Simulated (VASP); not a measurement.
Input of a VASP 6.6.1 run:

The input POSCAR:

```
Te2Mo
1.0
    3.5257475478      0.0000000000      0.0000000000
   -1.7628737739      3.0533869437      0.0000000000
    0.0000000000      0.0000000000     31.5341825584
Mo Te
1 2
Direct
    0.3333333333      0.6666666667      0.2854045759
    0.6666666667      0.3333333333      0.3425439551
    0.6666666667      0.3333333333      0.2282651968
```

File INCAR.step1:

```
PREC = Accurate
ENCUT = 520
ISMEAR = 0
SIGMA = 0.01
LREAL = False
LASPH = True
NELM = 80
LDIPOL = True
IDIPOL = 3
DIPOL = 0.5 0.5 0.285
NBANDS = 20
GGA = PE
ALGO = Normal
EDIFF = 1E-4
LWAVE = True
LCHARG = False
```

The input INCAR.step2:

```
PREC = Accurate
ENCUT = 520
EDIFF = 1E-6
ISMEAR = 0
SIGMA = 0.01
LREAL = False
LASPH = True
NELM = 80
ALGO = Normal
ISIF = 2
LWAVE = False
LCHARG = False
LDIPOL = True
IDIPOL = 3
DIPOL = 0.5 0.5 0.285
METAGGA = R2SCAN
LMIXTAU = True
NBANDS = 20
ISTART = 1
```

Contents of KPOINTS:

```
Automatic mesh
0
Gamma
  12 12 1
```

Potentials or basis: VASP PAW PBE potentials, release 64 (Mo_sv, Te).

Command:

```sh
$ cat potpaw_PBE.64/Mo_sv/POTCAR potpaw_PBE.64/Te/POTCAR > POTCAR
$ cp INCAR.step1 INCAR
$ mpirun -np 1 vasp_std > vasp.out
$ cp INCAR.step2 INCAR
$ mpirun -np 1 vasp_std > vasp.out
```

**Question.** Estimate the largest force.

**Answer.** 0.028 eV/Å.

**Question.** What does it give for the band gap on the k mesh?

**Answer.** 1.21 eV.

Forces on the atoms (eV/Å):
```
Mo   0.000  0.000  0.000
Te   0.000  0.000  0.028
Te   0.000  0.000 -0.028
```

Caveat: the cell differs from its parent crystal (strain -1.0%); the PAW data sets were made with another functional, which shifts forces and pressure a little; spin-orbit coupling is left out, which moves the levels of the heavy elements.

Run time: the r2SCAN single point behind this (3 atoms in its input) took 23 min (wall time) on one MPI rank of AMD EPYC 7R13. The host was shared with other jobs.
